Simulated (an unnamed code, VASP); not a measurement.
# CdTe in VASP and in the unnamed code

The input POSCAR:

```
CdTe
1.0
    0.0000000000      3.2050000000      3.2050000000
    3.2050000000      0.0000000000      3.2050000000
    3.2050000000      3.2050000000      0.0000000000
Te Cd
1 1
Direct
    0.7500000000      0.7500000000      0.7500000000
    0.0000000000      0.0000000000      0.0000000000
```

Contents of INCAR.step1:

```
SYSTEM = CdTe
ALGO = Normal
EDIFF = 1E-5
ENCUT = 520
GGA = PE
ISIF = 2
ISMEAR = -1
LASPH = .TRUE.
LCHARG = .FALSE.
LREAL = .FALSE.
LWAVE = .TRUE.
NBANDS = 16
NELM = 60
PREC = Accurate
SIGMA = 0.05
```

INCAR.step2

```
SYSTEM = CdTe
AEXX = 0.25
ALGO = Normal
EDIFF = 1E-6
ENCUT = 520
GGA = PE
ISIF = 2
ISMEAR = -1
ISTART = 1
LASPH = .TRUE.
LCHARG = .FALSE.
LHFCALC = .TRUE.
LREAL = .FALSE.
LWAVE = .FALSE.
NBANDS = 16
NELM = 60
PREC = Accurate
PRECFOCK = Normal
SIGMA = 0.05
```

The input KPOINTS:

```
k-points
0
G
  6 6 6
  0 0 0
```

File input.yaml:

```yaml
crystal:
  lattice:
    - [0.0, 3.205, 3.205]
    - [3.205, 0.0, 3.205]
    - [3.205, 3.205, 0.0]
  atoms:
    - { symbol: Te, position: [0.75, 0.75, 0.75] }
    - { symbol: Cd, position: [0.0, 0.0, 0.0] }
kpoints:
  mp_grid: { grid: [6, 6, 6] }
scf:
  occupations: { method: fermi_dirac, width: 0.05 }
hamiltonian:
  xc: pbe0
  pseudopotentials: { kind: all_electron, datasets: crystal }
output:
  forces: true
  stress: true
```

Alike in both runs: task single point; functional PBE0; k mesh 6 × 6 × 6; occupations fermi-dirac, width 0.05 eV; no spin polarisation.

```csv
,VASP,unnamed code
version,VASP 6.6.1,unnamed code
potentials or method,"VASP PAW PBE potentials, release 64 (Te, Cd), cutoff 520 eV",all-electron PAW datasets made for the crystal
```

The unnamed code gave:

* gap on the k mesh at the Fermi level (eV): 2.35
* least direct gap on the mesh (eV): 2.35
* pressure (GPa): 3.2

Task: Which values does VASP return?

Result: gap on the k mesh at the Fermi level (eV): 2.28; least direct gap on the mesh (eV): 2.28; pressure (GPa): 3.1.

The unnamed code ran all-electron here, and VASP with PAW potentials.

Spin-orbit coupling is off throughout.

Time and hardware:

|  | VASP | unnamed code |
| --- | --- | --- |
| wall time | not given | 22 min |
| run on | 1 core | 2 threads |
| processor | virtual AMD Turin | AMD EPYC (Zen 3) |
| launch command | `mpirun -np 1 vasp_std > vasp.out` | `dft run input.yaml --threads 2 --pin off --max-ram 8192MiB --backend cpu --events-out ev --progress --plain --runs-dir out` |

Each run was timed once on a host shared with other jobs, which can slow it. A run may also have computed things that aren't shown. The unnamed code was a development build.
